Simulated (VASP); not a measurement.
# K4TaNb3O12 (Cmmm) in VASP: single point with PBEsol

Aim: the single point of K4TaNb3O12 with PBEsol.

Program: VASP 6.6.1. These are calculated values, not measurements. Logs are shortened: lines on timing, memory, paths and dates and some standing lists are left out, and cuts for length are marked.

## (1) The cell of the first run

It takes space group Cmmm (No. 65, orthorhombic). The conventional cell has a = 7.972 Å, b = 11.275 Å, c = 5.637 Å, α = 90.00°, β = 90.00°, γ = 90.00°. K (site symmetry 2mm) has 12 O at 2.81 to 2.82 Å and 6 Nb at 3.45 Å and 2 Ta at 3.46 Å within 3.7 Å. K (site symmetry 2/m) has 12 O at 2.82 Å and 6 Nb at 3.45 Å and 2 Ta at 3.45 Å within 3.7 Å. Within 2.6 Å of Nb (site symmetry m2m) lie 6 O at 1.99 Å. Within 2.6 Å of Nb (site symmetry mmm) lie 6 O at 1.99 Å. Ta (site symmetry mmm) has 6 O at 1.99 Å within 2.6 Å. O (site symmetry 2/m) has 2 Nb at 1.99 Å within 2.6 Å. Within 2.6 Å of O (site symmetry 2mm) lie 1 Nb at 1.99 Å and 1 Ta at 1.99 Å. O (site symmetry m) has 2 Nb at 1.99 Å within 2.6 Å.

## (2) Single point, PBEsol

INCAR

```
SYSTEM = K4TaNb3O12
PREC = Accurate
ENCUT = 600
EDIFF = 1E-6
ISMEAR = 0
SIGMA = 0.02
LREAL = .False.
LASPH = .True.
NELM = 120
ALGO = Normal
ISIF = 2
LWAVE = .False.
LCHARG = .True.
GGA = PS
LELF = .True.
LVHAR = .True.
NBANDS = 95
GGA_COMPAT = .False.
```

KPOINTS

```
regular mesh
0
Gamma
  6 4 4
  0 0 0
```

POSCAR

```
K4TaNb3O12
1.0
   -3.9862603367      0.0000000000     -3.9862603367
    3.9862638932     -3.9861841165     -3.9862638932
   -3.9862638932     -3.9861841165      3.9862638932
K Nb Ta O
4 3 1 12
Direct
    0.5000000000      0.7492799440      0.7492799440
    0.5000000000      0.2507200560      0.2507200560
    0.0000000000      0.0000000000      0.5000000000
    0.0000000000      0.5000000000      0.0000000000
    0.5000000000      0.2498701018      0.7501298982
    0.5000000000      0.7501298982      0.2498701018
    0.0000000000      0.5000000000      0.5000000000
    0.0000000000      0.0000000000      0.0000000000
    0.5000000000      0.0000000000      0.5000000000
    0.0000000000      0.7499580143      0.7499580143
    0.5000000000      0.5000000000      0.0000000000
    0.0000000000      0.2500419857      0.2500419857
    0.7499142662      0.3749535639      0.6250464361
    0.2498784232      0.1249354872      0.8750645128
    0.7501215768      0.8750645128      0.1249354872
    0.2500857338      0.6250464361      0.3749535639
    0.7501215768      0.1249354872      0.8750645128
    0.7499142662      0.6250464361      0.3749535639
    0.2500857338      0.3749535639      0.6250464361
    0.2498784232      0.8750645128      0.1249354872
```

Potentials or basis: VASP PAW PBE potentials, release 64 (K_sv, Nb_sv, Ta_pv, O).

Launch:

```console
$ cat potpaw_PBE.64/K_sv/POTCAR potpaw_PBE.64/Nb_sv/POTCAR potpaw_PBE.64/Ta_pv/POTCAR potpaw_PBE.64/O/POTCAR > POTCAR
$ mpirun -np 1 vasp_std > vasp.out
```

OUTCAR:

```text
SYSTEM = K4TaNb3O12
   PREC = Accurate
   ENCUT = 600
   EDIFF = 1E-6
   ISMEAR = 0
   LREAL = .False.
   LASPH = .True.
   NELM = 120
   ISIF = 2
   GGA = PS

 ion  position               nearest neighbor table
   1  0.500  0.749  0.749-  13 2.81  16 2.81  18 2.81  19 2.81  10 2.82  10 2.82  11 2.82   9 2.82
                            15 2.82  14 2.82  20 2.82  17 2.82   8 3.46   8 3.46
   2  0.500  0.251  0.251-  13 2.81  16 2.81  18 2.81  19 2.81  12 2.82  12 2.82   9 2.82  11 2.82
                            15 2.82  14 2.82  20 2.82  17 2.82   8 3.46   8 3.46
   3  0.000  0.000  0.500-  13 2.82  16 2.82  18 2.82  19 2.82  17 2.82  15 2.82  14 2.82  20 2.82
                             9 2.82   9 2.82  12 2.82  10 2.82   8 3.45   8 3.45
   4  0.000  0.500  0.000-  13 2.82  16 2.82  18 2.82  19 2.82  17 2.82  15 2.82  14 2.82  20 2.82
                            11 2.82  11 2.82  12 2.82  10 2.82   8 3.45   8 3.45
   5  0.500  0.250  0.750-   9 1.99  11 1.99  14 1.99  17 1.99  13 1.99  19 1.99
   6  0.500  0.750  0.250-   9 1.99  11 1.99  15 1.99  20 1.99  18 1.99  16 1.99
   7  0.000  0.500  0.500-  10 1.99  12 1.99  13 1.99  16 1.99  18 1.99  19 1.99
   8  0.000  0.000  0.000-  14 1.99  15 1.99  17 1.99  20 1.99  10 1.99  12 1.99   3 3.45   4 3.45
                             3 3.45   4 3.45   1 3.46   2 3.46   1 3.46   2 3.46
   9  0.500  0.000  0.500-   5 1.99   6 1.99   3 2.82   3 2.82   1 2.82   2 2.82
  10  0.000  0.750  0.750-   7 1.99   8 1.99   3 2.82   4 2.82   1 2.82   1 2.82
  11  0.500  0.500  0.000-   5 1.99   6 1.99   4 2.82   4 2.82   1 2.82   2 2.82
  12  0.000  0.250  0.250-   7 1.99   8 1.99   3 2.82   4 2.82   2 2.82   2 2.82
  13  0.750  0.375  0.625-   5 1.99   7 1.99   1 2.81   2 2.81   4 2.82   3 2.82
  14  0.250  0.125  0.875-   8 1.99   5 1.99   3 2.82   4 2.82   1 2.82   2 2.82
  15  0.750  0.875  0.125-   8 1.99   6 1.99   3 2.82   4 2.82   1 2.82   2 2.82
  16  0.250  0.625  0.375-   6 1.99   7 1.99   1 2.81   2 2.81   4 2.82   3 2.82
  17  0.750  0.125  0.875-   8 1.99   5 1.99   3 2.82   4 2.82   1 2.82   2 2.82
  18  0.750  0.625  0.375-   6 1.99   7 1.99   1 2.81   2 2.81   4 2.82   3 2.82
  19  0.250  0.375  0.625-   5 1.99   7 1.99   1 2.81   2 2.81   4 2.82   3 2.82
  20  0.250  0.875  0.125-   8 1.99   6 1.99   3 2.82   4 2.82   1 2.82   2 2.82

  LATTYP: Found a base centered orthorhombic cell.
 ALAT       =     7.9723682330
 B/A-ratio  =     1.4142418655
 C/A-ratio  =     0.7071203018

  Lattice vectors:

 A1 = (   3.9862638932,  -3.9861841165,  -3.9862638932)
 A2 = (  -3.9862638932,  -3.9861841165,   3.9862638932)
 A3 = (  -3.9862603367,   0.0000000000,  -3.9862603367)

Analysis of symmetry for initial positions (statically):
=====================================================================
 Subroutine PRICEL returns:
 Original cell was already a primitive cell.

 Routine SETGRP: Setting up the symmetry group for a
 base centered orthorhombic supercell.

 Subroutine GETGRP returns: Found  8 space group operations
 (whereof  8 operations were pure point group operations)
 out of a pool of  8 trial point group operations.

The static configuration has the point symmetry D_2h.

Analysis of symmetry for dynamics (positions and initial velocities):
=====================================================================
 Subroutine PRICEL returns:
 Original cell was already a primitive cell.

 Routine SETGRP: Setting up the symmetry group for a
 base centered orthorhombic supercell.

 Subroutine GETGRP returns: Found  8 space group operations
 (whereof  8 operations were pure point group operations)
 out of a pool of  8 trial point group operations.

The dynamic configuration has the point symmetry D_2h.

 Subroutine INISYM returns: Found  8 space group operations
 (whereof  8 operations are pure point group operations),
 and found     1 'primitive' translations

----------------------------------------------------------------------------------------

                                     Primitive cell

  volume of cell :     253.3664

  direct lattice vectors                    reciprocal lattice vectors
    -3.986260337  0.000000000 -3.986260337    -0.125430844  0.000000000 -0.125430844
     3.986263893 -3.986184117 -3.986263893     0.062715366 -0.125433243 -0.062715366
    -3.986263893 -3.986184117  3.986263893    -0.062715366 -0.125433243  0.062715366

  length of vectors
     5.637423431  6.904365537  6.904365537     0.177386001  0.153622696  0.153622696

  position of ions in fractional coordinates (direct lattice)
     0.500000000  0.749279944  0.749279944
     0.500000000  0.250720056  0.250720056
     0.000000000  0.000000000  0.500000000
     0.000000000  0.500000000  0.000000000
     0.500000000  0.249870102  0.750129898
     0.500000000  0.750129898  0.249870102
[... 12 lines left out ...]
     0.250085734  0.374953564  0.625046436
     0.249878423  0.875064513  0.124935487

  ion indices of the primitive-cell ions
   primitive index   ion index
                 1           1
                 2           2
                 3           3
                 4           4
                 5           5
                 6           6
[... 12 lines left out ...]
                19          19
                20          20

----------------------------------------------------------------------------------------

 KPOINTS: regular mesh

Automatic generation of k-mesh.
 Grid dimensions read from file:
 generate k-points for:    6    4    4

 Generating k-lattice:

  Cartesian coordinates                     Fractional coordinates (reciprocal lattice)
    -0.020905141  0.000000000 -0.020905141     0.166666667  0.000000000  0.000000000
     0.015678842 -0.031358311 -0.015678842     0.000000000  0.250000000  0.000000000
    -0.015678842 -0.031358311  0.015678842     0.000000000  0.000000000  0.250000000

  Length of vectors
     0.029564334  0.038405674  0.038405674

  Shift w.r.t. Gamma in fractional coordinates (k-lattice)
     0.000000000  0.000000000  0.000000000

 Subroutine IBZKPT returns following result:
 ===========================================

 Found     28 irreducible k-points:

 Following reciprocal coordinates:
            Coordinates               Weight
  0.000000  0.000000  0.000000      1.000000
  0.166667  0.000000  0.000000      2.000000
  0.333333  0.000000  0.000000      2.000000
  0.500000  0.000000  0.000000      1.000000
  0.000000  0.250000  0.000000      4.000000
  0.166667  0.250000  0.000000      8.000000
[... 16 lines left out ...]
  0.333333 -0.250000  0.250000      4.000000
  0.500000 -0.250000  0.250000      2.000000
 [... further k-points ...]
   k-points           NKPTS =     28   k-points in BZ     NKDIM =     28   number of bands    NBANDS=     95
   number of dos      NEDOS =    301   number of ions     NIONS =     20
   total plane-waves  NPLWV = 150528
   dimension x,y,z NGX =    48 NGY =   56 NGZ =   56
   dimension x,y,z NGXF=    96 NGYF=  112 NGZF=  112
   ions per type =               4   3   1  12
   NGX,Y,Z   is equivalent  to a cutoff of  14.16, 13.48, 13.48 a.u.
   NGXF,Y,Z  is equivalent  to a cutoff of  28.31, 26.97, 26.97 a.u.
 SYSTEM =  K4TaNb3O12
   PREC   = accura    normal or accurate (medium, high low for compatibility)
   ISTART =      0    job   : 0-new  1-cont  2-samecut
   ICHARG =      2    charge: 1-file 2-atom 10-const
   ISPIN  =      1    spin polarized calculation?
   LNONCOLLINEAR =      F non collinear calculations
   LSORBIT =      F    spin-orbit coupling
   LASPH  =      T    aspherical Exc in radial PAW
   ENCUT  =  600.0 eV  44.10 Ry    6.64 a.u.  11.26 13.79 13.79*2*pi/ulx,y,z
   NELM   =    120;   NELMIN=  2; NELMDL= -5     # of ELM steps
   EDIFF  = 0.1E-05   stopping-criterion for ELM
   LREAL  =      F    real-space projection
   EDIFFG = 0.1E-04   stopping-criterion for IOM
   NSW    =      0    number of steps for IOM
   IBRION =     -1    ionic relax: 0-MD 1-quasi-New 2-CG
   NFREE  =      0    steps in history (QN), initial steepest desc. (CG)
   ISIF   =      2    stress and relaxation
   ISYM   =      2    0-nonsym 1-usesym 2-fastsym
   POTIM  = 0.5000    time-step for ionic-motion
   TEBEG  =    0.0;   TEEND  =   0.0 temperature during run
   PSTRESS=    0.0 pullay stress
   NELECT =     158.0000    total number of electrons
   NUPDOWN=      -1.0000    fix difference up-down
   EMIN   =  10.00;   EMAX   =-10.00  energy-range for DOS
   EFERMI =   0.00;   METHOD = LEGACY
   ISMEAR =     0;   SIGMA  =   0.02  broadening in eV -4-tet -1-fermi 0-gaus
   EFERMI_NEDOS =   21; number of points for ismear=-14 and -15
   IALGO  =     38    algorithm
   IMIX   =      4    mixing-type and parameters
     AMIX     =   0.40;   BMIX     =  1.00
     AMIX_MAG =   1.60;   BMIX_MAG =  1.00
  volume/ion in A,a.u.               =      12.67        85.49
  Fermi-wavevector in a.u.,A,eV,Ry     =   1.398656  2.643076 26.616234  1.956238
  Thomas-Fermi vector in A             =   2.521792
   LORBIT       =      0    0 simple, 1 ext, 2 COOP (PROOUT), +10 PAW based schemes
   GGA     = PS    functional components
   LHFCALC =     F    Hartree Fock is set to
   AEXX    =    0.0000 exact exchange contribution
   IVDW    =     0    specifies the selected vdW correction
   LEPSILON=     F    determine dielectric tensor
   LRPA    =     F    only Hartree local field effects (RPA)
 non-spin polarized calculation
 Gauss-broadening in eV      SIGMA  =   0.02
  energy-cutoff  :      600.00
  volume of cell :      253.37
 maximum number of plane-waves:      8494
 NGX is ok and might be reduce to    48
   NGX = 23   NGY = 27   NGZ = 27

 number of electron     158.0000048 magnetization

 Free energy of the ion-electron system (eV)
  ---------------------------------------------------
  ext. energy  EPLUGINS =         0.00000000
  ---------------------------------------------------
  free energy    TOTEN  =      -165.04936403 eV

  energy without entropy =     -165.04936403  energy(sigma->0) =     -165.04936403

 E-fermi :   3.0511     XC(G=0): -11.1287

 val. band max:        2.8792798700   @ k =   0.0000   0.5000   0.5000
 cond. band min:       4.5077987682   @ k =   0.0000   0.0000   0.0000
 fundamental gap:      1.6285188983
 Fermi energy:         3.0510899772

 k-point     1 :       0.0000    0.0000    0.0000
  band No.  band energies     occupation
      1     -51.8719      2.00000
      2     -51.8678      2.00000
      3     -51.8663      2.00000
      4     -31.2129      2.00000
      5     -31.2128      2.00000
      6     -31.2123      2.00000
[... 83 lines left out ...]
     90       8.1679      0.00000
     91       8.5308      0.00000

 k-point     2 :       0.1667    0.0000    0.0000
  band No.  band energies     occupation
      1     -51.8717      2.00000
      2     -51.8680      2.00000
      3     -51.8663      2.00000
      4     -31.2129      2.00000
      5     -31.2128      2.00000
      6     -31.2125      2.00000
[... 2057 lines left out ...]
     90       8.1430      0.00000
     91       8.5591      0.00000

 k-point    24 :       0.5000   -0.2500    0.2500
  band No.  band energies     occupation
      1     -51.8709      2.00000
      2     -51.8688      2.00000
      3     -51.8663      2.00000
      4     -31.2129      2.00000
      5     -31.2129      2.00000
      6     -31.2129      2.00000
[... 83 lines left out ...]
     90       8.3359      0.00000
     91       8.3621      0.00000

 [... further k-points ...]

 [bands above 91 left out]

------------------------ aborting loop because EDIFF is reached ----------------------------------------

  FORCE on cell =-STRESS in cart. coord.  units (eV):
  Direction    XX          YY          ZZ          XY          YZ          ZX
  --------------------------------------------------------------------------------------
  -------------------------------------------------------------------------------------
  Total       -0.0192668     -0.0187220     -0.0192668      0.0000000      0.0000000     -0.0001502
  in kB       -0.1218348     -0.1183894     -0.1218348      0.0000000      0.0000000     -0.0009497
  external PRESSURE =      -0.1206863 kB  Pullay stress =       0.0000000 kB

 VOLUME and BASIS-vectors are now :
 -----------------------------------------------------------------------------
  energy-cutoff  :      600.00
  volume of cell :      253.37
      direct lattice vectors                 reciprocal lattice vectors
    -3.986260337  0.000000000 -3.986260337    -0.125430844  0.000000000 -0.125430844
     3.986263893 -3.986184117 -3.986263893     0.062715366 -0.125433243 -0.062715366
    -3.986263893 -3.986184117  3.986263893    -0.062715366 -0.125433243  0.062715366

 POSITION                                       TOTAL-FORCE (eV/Angst)
 -----------------------------------------------------------------------------------
     -1.99313     -5.97354     -1.99313         0.000000     -0.000002      0.000000
     -1.99313     -1.99883     -1.99313         0.000000      0.000002      0.000000
     -1.99313     -1.99309      1.99313        -0.000000      0.000000      0.000000
      1.99313     -1.99309     -1.99313         0.000000      0.000000      0.000000
     -3.98730     -3.98618      0.00104        -0.001438      0.000000      0.001438
      0.00104     -3.98618     -3.98730         0.001438      0.000000     -0.001438
[... 12 lines left out ...]
     -1.99384     -3.98618      0.00003        -0.000480      0.000000      0.000126
      1.99413     -3.98618     -3.98629        -0.079650      0.000000     -0.000124
 -----------------------------------------------------------------------------------
    total drift:                                0.000000      0.000000     -0.000000

  FREE ENERGIE OF THE ION-ELECTRON SYSTEM (eV)
  ---------------------------------------------------
  free  energy   TOTEN  =      -165.0493640313 eV

  energy  without entropy=     -165.0493640313  energy(sigma->0) =     -165.04936403
```

Run time: 38 min. Hardware: 1 thread of Intel Xeon 8259CL, shared host; peak memory 0.83 GiB.

Results:

| Item | Value |
| --- | --- |
| Free energy | -165.0494 eV |
| Pressure | 0.0 GPa |
| Largest force | 0.080 eV/Å |
| Band gap on the k mesh | 1.63 eV (least direct gap 1.67 eV) |

Forces in eV/Å, atoms in the order of the input:
```
K    0.000  0.000  0.000
K    0.000  0.000  0.000
K    0.000  0.000  0.000
K    0.000  0.000  0.000
Nb  -0.001  0.000  0.001
Nb   0.001  0.000 -0.001
Nb   0.000  0.000  0.000
Ta   0.000  0.000  0.000
O    0.000  0.000  0.000
O    0.000  0.079  0.000
O    0.000  0.000  0.000
O    0.000 -0.079  0.000
O    0.000  0.000  0.000
O    0.000  0.000 -0.080
O    0.000  0.000  0.080
O    0.000  0.000  0.000
O    0.080  0.000  0.000
O    0.000  0.000  0.000
O    0.000  0.000  0.000
O   -0.080  0.000  0.000
```

Levels at points of the mesh, in eV from the valence-band top:
```csv
k point,band 75,band 76,band 77,band 78,band 79,band 80,band 81,band 82,band 83,band 84
"(0.00, 0.00, 0.00)",-0.65,-0.65,-0.46,-0.45,-0.04,1.63,1.63,1.63,3.81,4.13
"(0.50, 0.00, 0.00)",-1.22,-0.69,-0.68,-0.04,-0.04,2.94,3.10,3.18,3.34,3.69
"(0.00, 0.50, 0.00)",-0.66,-0.61,-0.60,-0.24,-0.23,2.39,2.65,3.16,3.20,3.39
"(0.50, 0.50, 0.00)",-1.10,-0.57,-0.57,-0.56,-0.56,3.24,3.24,3.46,3.48,4.01
"(0.00, 0.50, 0.50)",-0.69,-0.68,0.00,0.00,0.00,1.76,2.94,3.10,3.18,3.34
"(0.50, 0.50, 0.50)",-0.82,-0.68,-0.68,-0.46,-0.45,1.76,1.76,3.81,3.96,4.23
```

Caveat: the PAW data sets were made with another functional, which shifts forces and pressure a little; spin-orbit coupling is left out, which moves the levels of the heavy elements. A k mesh can miss the band edges.
